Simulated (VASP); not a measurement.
# K2Rb4In2F11 (a cell with a defect) in VASP: single point with PBE

Aim: the single point of K2Rb4In2F11 (a cell with a defect) with PBE.

All numbers are computed with VASP 6.6.1; they aren't measurements. Logs are shortened: lines on timing, memory, paths and dates and some standing lists are left out, and cuts for length are marked.

### 1 The cell of the first run

The cell holds a defect, 19 atoms: a = 6.375 Å, b = 6.375 Å, c = 12.764 Å, α = 60.04°, β = 60.04°, γ = 90.00°.

### 2 Single point, PBE

The input, INCAR:

```
SYSTEM = K2Rb4In2F11
ALGO     = Normal         ! electronic algorithm
EDIFF    = 1E-6           ! SCF threshold, eV
ENCUT    = 520            ! plane-wave cutoff, eV
GGA      = PE             ! functional
GGA_COMPAT= .False.      
ISIF     = 2              ! what is computed and relaxed
ISMEAR   = -1             ! smearing method
LASPH    = .True.         ! aspherical terms in the spheres
LCHARG   = .False.        ! write CHGCAR
LREAL    = .False.        ! projectors in reciprocal space
LWAVE    = .False.        ! write WAVECAR
NBANDS   = 94             ! bands
NELM     = 120            ! most SCF steps
PREC     = Accurate       ! precision mode
SIGMA    = 0.1            ! smearing width, eV
```

The input, KPOINTS:

```
k-points
0
Gamma
  3 3 2
  0 0 0
```

The input, POSCAR:

```
K2Rb4In2F11
1.0
    0.0000000000      6.3752100000      0.0000000000
    6.3752100000      0.0000000000      0.0000000000
    6.3752100000      6.3752100000     -9.0357300000
In K Rb F
2 2 4 11
Direct
    0.0153916505      0.0154457663     -0.0189665915
   -0.0038574385      0.0007213911      0.5049279914
    0.4951200463      0.4931972861      0.0038174005
    0.5055564876      0.5107164745      0.4935680902
    0.7697815874      0.2655026696      0.2408180634
    0.2414058794      0.7487130897      0.2467623535
    0.7451666475      0.2560059767      0.7517766688
    0.2370819125      0.7428036064      0.7521946760
    0.3089989008      0.8465923290     -0.0196653729
    0.6921695406      0.1491159000      0.0127716300
    0.1728479851      0.2958266792     -0.0067253006
    0.1823504925      0.2651807051      0.2781154373
    0.8043286299      0.7632976678      0.2172090135
    0.3044966470      0.8582937768      0.4732849476
    0.8205236978      0.7304333321      0.4998808065
    0.6896142490      0.1474959502      0.5427606845
    0.1638189345      0.2674611674      0.5151395626
   -0.1646514857     -0.2936569616      0.9960636274
    0.8105228841      0.7279318792      0.7307855591
```

Potentials or basis: VASP PAW PBE potentials, release 64 (In_d, K_sv, Rb_sv, F).

On the command line:

```sh
cat potpaw_PBE.64/In_d/POTCAR potpaw_PBE.64/K_sv/POTCAR potpaw_PBE.64/Rb_sv/POTCAR potpaw_PBE.64/F/POTCAR > POTCAR
mpirun -np 1 vasp_std > vasp.out
```

OUTCAR:

```text
SYSTEM = K2Rb4In2F11
   EDIFF = 1E-6
   ENCUT = 520
   GGA = PE
   ISIF = 2
   ISMEAR = -1
   LASPH = .True.
   LREAL = .False.
   NELM = 120
   PREC = Accurate

 ion  position               nearest neighbor table
   1  0.015  0.015  0.981-  13 2.14  18 2.15  10 2.16   9 2.16  11 2.16   8 3.79   7 3.80   7 3.81
                             8 3.81   5 3.91   6 3.95   5 4.01   6 4.03
   2  0.996  0.001  0.505-  19 2.08  12 2.08  15 2.10  17 2.10  14 2.10  16 2.11   8 3.83   7 3.88
                             6 3.90   7 3.90   5 3.93   8 3.96   6 4.00   5 4.03
   3  0.495  0.493  0.004-  18 2.49  19 2.49   9 2.50  11 2.50  12 2.51  10 2.51   5 3.78   7 3.86
                             6 3.86   8 3.87   6 3.88   5 3.90   8 3.97   7 3.97
   4  0.506  0.511  0.494-  17 2.49  15 2.50  13 2.51  14 2.53  16 2.53   6 3.83   8 3.91   5 3.91
                             5 3.93   7 3.94   6 3.95   7 3.96   8 4.00
   5  0.770  0.266  0.241-  18 2.79  14 2.80  11 2.81  12 2.90  13 3.03  16 3.29  13 3.36  12 3.53
                            15 3.53  10 3.59   9 3.59  17 3.70   3 3.78   3 3.90   1 3.91   4 3.91
   6  0.241  0.749  0.247-  10 2.74  12 2.90   9 2.93  15 2.94  13 2.99  17 3.03  13 3.41  14 3.49
                            12 3.51  11 3.60  18 3.66  16 3.69   4 3.83   3 3.86   3 3.88   2 3.90
   7  0.745  0.256  0.752-   9 2.71  17 2.82  10 2.88  19 2.89  15 2.91  16 3.24  19 3.52  11 3.53
                            18 3.63  14 3.71   1 3.80   1 3.81   3 3.86   2 3.88   2 3.90   4 3.94
   8  0.237  0.743  0.752-  16 2.74  18 2.76  11 2.78  19 2.87  14 3.04  17 3.44   9 3.52  19 3.53
                            15 3.54  10 3.65   1 3.79   1 3.81   2 3.83   3 3.87   4 3.91   2 3.96
   9  0.309  0.847  0.980-   1 2.16   3 2.50   7 2.71   6 2.93   8 3.52   5 3.59
  10  0.692  0.149  0.013-   1 2.16   3 2.51   6 2.74   7 2.88   5 3.59   8 3.65
  11  0.173  0.296  0.993-   1 2.16   3 2.50   8 2.78   5 2.81   7 3.53   6 3.60
  12  0.182  0.265  0.278-   2 2.08   3 2.51   5 2.90   6 2.90   6 3.51   5 3.53
  13  0.804  0.763  0.217-   1 2.14   4 2.51   6 2.99   5 3.03   5 3.36   6 3.41
  14  0.304  0.858  0.473-   2 2.10   4 2.53   5 2.80   8 3.04   6 3.49   7 3.71
  15  0.821  0.730  0.500-   2 2.10   4 2.50   7 2.91   6 2.94   5 3.53   8 3.54
  16  0.690  0.147  0.543-   2 2.11   4 2.53   8 2.74   7 3.24   5 3.29   6 3.69
  17  0.164  0.267  0.515-   2 2.10   4 2.49   7 2.82   6 3.03   8 3.44   5 3.70
  18  0.835  0.706  0.996-   1 2.15   3 2.49   8 2.76   5 2.79   7 3.63   6 3.66
  19  0.811  0.728  0.731-   2 2.08   3 2.49   8 2.87   7 2.89   7 3.52   8 3.53

  LATTYP: Found a simple tetragonal cell.
 ALAT       =     6.3752100000
 C/A-ratio  =     1.4173227235

  Lattice vectors:

 A1 = (   0.0000000000,   6.3752100000,   0.0000000000)
 A2 = (   6.3752100000,   0.0000000000,   0.0000000000)
 A3 = (   0.0000000000,   0.0000000000,  -9.0357300000)

Analysis of symmetry for initial positions (statically):
=====================================================================
 Subroutine PRICEL returns:
 Original cell was already a primitive cell.

[... 177 lines left out ...]
   ISMEAR =    -1;   SIGMA  =   0.10  broadening in eV -4-tet -1-fermi 0-gaus
   EFERMI_NEDOS =   21; number of points for ismear=-14 and -15
   IALGO  =     38    algorithm
   IMIX   =      4    mixing-type and parameters
     AMIX     =   0.40;   BMIX     =  1.00
     AMIX_MAG =   1.60;   BMIX_MAG =  1.00
  volume/ion in A,a.u.               =      19.33       130.44
  Fermi-wavevector in a.u.,A,eV,Ry     =   1.233268  2.330538 20.693765  1.520949
  Thomas-Fermi vector in A             =   2.368005
   LORBIT       =      0    0 simple, 1 ext, 2 COOP (PROOUT), +10 PAW based schemes
   GGA     = PE    functional components
   LHFCALC =     F    Hartree Fock is set to
   AEXX    =    0.0000 exact exchange contribution
   IVDW    =     0    specifies the selected vdW correction
   LEPSILON=     F    determine dielectric tensor
   LRPA    =     F    only Hartree local field effects (RPA)
 non-spin polarized calculation
  energy-cutoff  :      520.00
  volume of cell :      367.24
 maximum number of plane-waves:      9933
   NGX = 23   NGY = 23   NGZ = 47

 number of electron     157.0000009 magnetization

 Free energy of the ion-electron system (eV)
  ---------------------------------------------------
  ext. energy  EPLUGINS =         0.00000000
  ---------------------------------------------------
  free energy    TOTEN  =       -80.21074451 eV

  energy without entropy =      -80.09610211  energy(sigma->0) =      -80.15342331

 E-fermi :   1.9632     XC(G=0):  -8.5509

 val. band max:        1.9314932110   @ k =   0.3333   0.0000   0.0000
 cond. band min:       2.0417333579   @ k =  -0.3333   0.3333   0.0000
 fundamental gap:      0.1102401469
 Fermi energy:         1.9631730039

 k-point     1 :       0.0000    0.0000    0.0000
  band No.  band energies     occupation
      1     -27.9043      2.00000
      2     -27.1876      2.00000
      3     -24.9409      2.00000
      4     -24.9125      2.00000
      5     -24.8519      2.00000
      6     -24.8258      2.00000
[... 919 lines left out ...]
     89       8.0186      0.00000
     90       8.0429      0.00000
 [bands above 90 left out]

------------------------ aborting loop because EDIFF is reached ----------------------------------------

  FORCE on cell =-STRESS in cart. coord.  units (eV):
  Direction    XX          YY          ZZ          XY          YZ          ZX
  --------------------------------------------------------------------------------------
  -------------------------------------------------------------------------------------
  Total        7.5532474      7.9049593      5.6438392      0.3699161      0.8450103      0.3208538
  in kB       32.9527801     34.4872040     24.6225473      1.6138442      3.6865520      1.3997986
  external PRESSURE =      30.6875105 kB  Pullay stress =       0.0000000 kB

 VOLUME and BASIS-vectors are now :
 -----------------------------------------------------------------------------
  energy-cutoff  :      520.00
  volume of cell :      367.24
      direct lattice vectors                 reciprocal lattice vectors
     0.000000000  6.375210000  0.000000000     0.000000000  0.156857578  0.110671744
     6.375210000  0.000000000  0.000000000     0.156857578  0.000000000  0.110671744
     6.375210000  6.375210000 -9.035730000     0.000000000  0.000000000 -0.110671744

 POSITION                                       TOTAL-FORCE (eV/Angst)
 -----------------------------------------------------------------------------------
      6.35276      6.35242     -8.86435         0.000861     -0.002839      0.061163
      3.22362      9.56964     -4.56239         0.007274     -0.003590      0.005959
      3.16857      3.18083     -0.03449         0.003499     -0.000498     -0.002611
      6.40252      6.36963     -4.45975        -0.005017     -0.000029     -0.013557
      3.22790      6.44278     -2.17597         0.003637     -0.004311     -0.000155
      6.34637      3.11218     -2.22968        -0.001570     -0.000351     -0.000129
[... 11 lines left out ...]
     10.85320     11.67564     -9.00016        -0.023948     -0.010090      0.000317
      9.29963      9.82617     -6.60318        -0.012177      0.006724     -0.050087
 -----------------------------------------------------------------------------------
    total drift:                               -0.001832     -0.000787     -0.000995

  FREE ENERGIE OF THE ION-ELECTRON SYSTEM (eV)
  ---------------------------------------------------
  free  energy   TOTEN  =       -80.2107445071 eV

  energy  without entropy=      -80.0961021135  energy(sigma->0) =      -80.15342331
```

OSZICAR:

```text
N       E                     dE             d eps       ncg     rms          rms(c)
DAV:   1     0.188925184849E+04    0.18893E+04   -0.74735E+04  1880   0.172E+03
DAV:   2     0.182334939815E+03   -0.17069E+04   -0.16347E+04  2152   0.468E+02
DAV:   3    -0.714127132952E+02   -0.25375E+03   -0.24982E+03  2060   0.200E+02
DAV:   4    -0.907691000136E+02   -0.19356E+02   -0.19260E+02  2976   0.536E+01
DAV:   5    -0.914265691683E+02   -0.65747E+00   -0.65620E+00  3032   0.880E+00    0.212E+01
DAV:   6    -0.802301010505E+02    0.11196E+02   -0.47773E+01  2856   0.417E+01    0.152E+01
DAV:   7    -0.803168964026E+02   -0.86795E-01   -0.40108E+00  2280   0.708E+00    0.609E+00
DAV:   8    -0.802288298033E+02    0.88067E-01   -0.40021E-01  3144   0.277E+00    0.312E+00
DAV:   9    -0.802034565885E+02    0.25373E-01   -0.16130E-01  2648   0.220E+00    0.581E-01
DAV:  10    -0.802086981120E+02   -0.52415E-02   -0.21149E-02  2400   0.601E-01    0.238E-01
DAV:  11    -0.802105243234E+02   -0.18262E-02   -0.36761E-03  3072   0.232E-01    0.892E-02
DAV:  12    -0.802107189558E+02   -0.19463E-03   -0.63197E-04  2960   0.133E-01    0.335E-02
DAV:  13    -0.802107509515E+02   -0.31996E-04   -0.12875E-04  2384   0.513E-02    0.189E-02
DAV:  14    -0.802107475717E+02    0.33798E-05   -0.35722E-05  2800   0.291E-02    0.803E-03
DAV:  15    -0.802107453084E+02    0.22633E-05   -0.62192E-06  2208   0.156E-02    0.578E-03
DAV:  16    -0.802107445071E+02    0.80135E-06   -0.74601E-06  2096   0.154E-02
   1 F= -.80210745E+02 E0= -.80153423E+02  d E =-.114642E+00
```

stdout:

```text
POSCAR found type information on POSCAR InK RbF
 POSCAR found :  4 types and      19 ions
 scaLAPACK will be used
 -----------------------------------------------------------------------------
|                                                                             |
|                                                                             |
|     You have a (more or less) 'large supercell' and for larger cells it     |
[... 24 lines left out ...]
|                                                                             |
 -----------------------------------------------------------------------------

 POSCAR, INCAR and KPOINTS ok, starting setup
 FFT: planning ... GRIDC
 FFT: planning ... GRID_SOFT
 FFT: planning ... GRID
 WAVECAR not read
 entering main loop
```

Run time: 8.2 min. Hardware: 1 thread of Intel Xeon 8481C, shared host; peak memory 0.69 GiB.

What came out:

* Free energy: -80.2107 eV
* Pressure: 3.1 GPa
* Largest force: 0.061 eV/Å
* Band gap on the k mesh: zero (an odd number of electrons rules out a gap without spin polarisation)

Forces on the atoms (eV/Å):
```
In   0.001 -0.003  0.061
In   0.007 -0.004  0.006
K    0.003  0.000 -0.003
K   -0.005  0.000 -0.014
Rb   0.004 -0.004  0.000
Rb  -0.002  0.000  0.000
Rb  -0.002  0.002 -0.002
Rb  -0.001  0.002  0.000
F   -0.007  0.021  0.004
F    0.008 -0.020 -0.006
F    0.020  0.009  0.000
F    0.006 -0.001  0.043
F    0.001  0.002 -0.039
F   -0.026  0.036  0.007
F   -0.042 -0.026  0.000
F    0.026 -0.036 -0.008
F    0.045  0.025 -0.001
F   -0.024 -0.010  0.000
F   -0.012  0.007 -0.050
```

Caveat: spin-orbit coupling is left out, which moves the levels of the heavy elements; an odd number of electrons without spin polarisation forces a metal; a magnetic or distorted state may lie lower.

The gap in the log of VASP goes by the Fermi energy; the results here count the filled bands.